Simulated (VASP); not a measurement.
Write the native input for VASP 6.6.1 that does the following.

- Task: single point
- Functional: r2SCAN
- Potentials or basis: VASP PAW PBE potentials, release 64 (Ni, O)
- Cutoff: 520 eV
- k mesh: 12 × 12 × 4
- Occupations: gaussian, width 0.05 eV
- Spin: no spin polarisation
- Dipole correction: no
- Further INCAR settings: ALGO = Normal; EDIFF = 1e-07; NBANDS = 31

NiO2:

```
Ni O
1.0
     2.54120    0.00000    0.00000
    -1.27060    2.20075    0.00000
     0.00000    0.00000   12.23303
Ni O
2 4
Direct
  0.00000 0.00000 0.00000
  0.00000 0.00000 0.50000
  0.66667 0.33333 0.09159
  0.66667 0.33333 0.40841
  0.33333 0.66667 0.90841
  0.33333 0.66667 0.59159
```

This cell differs from its parent crystal: ratio of the length along z to the lengths across it x 1.3, volume and fractional coordinates fixed.

The input as run:

POSCAR

```
NiO2
1.0
    2.5412042705      0.0000000000      0.0000000000
   -1.2706021352      2.2007474544      0.0000000000
    0.0000000000      0.0000000000     12.2330270137
Ni O
2 4
Direct
    0.0000000000      0.0000000000      0.0000000000
    0.0000000000      0.0000000000      0.5000000000
    0.6666666667      0.3333333333      0.0915931262
    0.6666666667      0.3333333333      0.4084068738
    0.3333333333      0.6666666667      0.9084068738
    0.3333333333      0.6666666667      0.5915931262
```

INCAR.step1

```
PREC = Accurate ; ENCUT = 520
ISMEAR = 0 ; SIGMA = 0.05
LREAL = False ; LASPH = True
NELM = 80 ; NBANDS = 31
GGA = PE ; ALGO = Normal
EDIFF = 1E-4 ; LWAVE = True
LCHARG = False
```

INCAR.step2

```
PREC = Accurate ; ENCUT = 520
EDIFF = 1E-7 ; ISMEAR = 0
SIGMA = 0.05 ; LREAL = False
LASPH = True ; NELM = 80
ALGO = Normal ; ISIF = 2
LWAVE = False ; LCHARG = False
METAGGA = R2SCAN ; LMIXTAU = True
NBANDS = 31 ; ISTART = 1
```

KPOINTS

```
Automatic mesh
0
Gamma
  12 12 4
```

Potentials or basis: VASP PAW PBE potentials, release 64 (Ni, O).

Run with:

```console
$ cat potpaw_PBE.64/Ni/POTCAR potpaw_PBE.64/O/POTCAR > POTCAR
$ cp INCAR.step1 INCAR
$ mpirun -np 1 vasp_std > vasp.out
$ cp INCAR.step2 INCAR
$ mpirun -np 1 vasp_std > vasp.out
```

It gave:

```yaml
Pressure: 15.6 GPa
Largest_force: 1.362 eV/Å
Band_gap_on_the_k_mesh: 1.68 eV (least direct gap 1.82 eV)
```

Caveat: the stress differs along the axes, from -15 to 31 GPa; the PAW data sets were made with another functional, which shifts forces and pressure a little; the run has no spin polarisation.

Run time: 4.9 min on 1 thread of Intel(R) Xeon(R) 6975P-C (Granite Rapids) (shared host), peak memory 0.25 GiB.
